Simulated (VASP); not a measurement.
Input of a VASP 6.6.1 run:

File INCAR:

```
  ALGO = Normal
  EDIFF = 1E-6
  ENCUT = 500
  GGA = PE
  GGA_COMPAT = F
  ISIF = 2
  ISMEAR = 0
  LASPH = T
  LCHARG = T
  LELF = T
  LREAL = F
  LVHAR = T
  LWAVE = F
  NBANDS = 32
  NELM = 120
  PREC = Accurate
  SIGMA = 0.1
```

The input KPOINTS:

```
k-points
0
Gamma
  4 4 1
```

File POSCAR:

```
Cs3Sc2
1.0
    4.2920859158      0.0000000000      0.0000000000
    0.0000000000      4.2920859158      0.0000000000
    0.0000000000      0.0000000000     16.7743295029
Cs Sc
3 2
Direct
    0.5000000000      0.5000000000      0.5000000000
    0.0000000000      0.0000000000      0.7828971708
    0.0000000000      0.0000000000      0.2171028292
    0.5000000000      0.5000000000      0.0000000000
    0.0000000000      0.0000000000      0.0000000000
```

Potentials or basis: VASP PAW PBE potentials, release 64 (Cs_sv, Sc_sv).

Run with:

```sh
$ cat potpaw_PBE.64/Cs_sv/POTCAR potpaw_PBE.64/Sc_sv/POTCAR > POTCAR
$ mpirun -np 1 vasp_std > vasp.out
```

**Question.** What does it give for the band gap on the k mesh?

**Answer.** Zero (an odd number of electrons rules out a gap without spin polarisation).

**Question.** Predict the pressure.

**Answer.** -0.1 GPa.

Stress tensor (GPa, compression positive):
```
-0.09  0.00  0.00
 0.00 -0.09  0.00
 0.00  0.00 -0.22
```

Caveat: the k points lie up to 0.37 Å⁻¹ apart, too coarse for converged energies and pressures of a metal; spin-orbit coupling is left out, which moves the levels of the heavy elements.

Time and hardware: the PBE single point behind this (5 atoms in its input) took 81 s of wall time on one MPI rank of Intel Xeon (Emerald Rapids). The host was shared with other jobs.
